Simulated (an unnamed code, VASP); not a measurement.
## RbCl in VASP and in the unnamed code

```
Rb Cl
1.0
     0.00000    3.25203    3.25203
     3.25203    0.00000    3.25203
     3.25203    3.25203    0.00000
Rb Cl
1 1
Direct
  0.00000 0.00000 0.00000
  0.50000 0.50000 0.50000
```

Change from the starting cell: volume scaled by 0.98.

Alike in both runs: task single point; functional PBEsol; k mesh 7 × 7 × 7; occupations fermi-dirac, width 0.05 eV; no spin polarisation.

|  | VASP | unnamed code |
| --- | --- | --- |
| version | VASP 6.6.1 | unnamed code |
| potentials or method | VASP PAW PBE potentials, release 64 (Rb_sv, Cl), cutoff 500 eV | all-electron LAPW, scalar-relativistic |

|  | VASP | unnamed code | unnamed code less VASP |
| --- | --- | --- | --- |
| gap on the k mesh at the Fermi level (eV) | 4.95 | 4.95 | +0.004 |
| least direct gap on the mesh (eV) | 4.95 | 4.95 | +0.004 |
| pressure (GPa) | 0.3 | 0.3 | -0.02 |

VASP's potentials were made for PBE, not for PBEsol. The unnamed code ran all-electron here, and VASP with PAW potentials.

Time and hardware:

|  | VASP | unnamed code |
| --- | --- | --- |
| wall time | not given | 4.4 s |
| run on | 1 core | 1 thread |
| processor | AMD EPYC 9R45 (Zen 5) | Arm Neoverse V2 |
| launch command | `mpirun -np 1 vasp_std > vasp.out` | `dft run input.yaml --threads 1 --pin off --max-ram 3072MiB --backend cpu --events-out ev --progress --plain --runs-dir out` |

Each time is that of a single run on a shared host, so it is rough. A run may also have computed things that aren't shown. The unnamed code was a development build. These times show the scale of the cost.
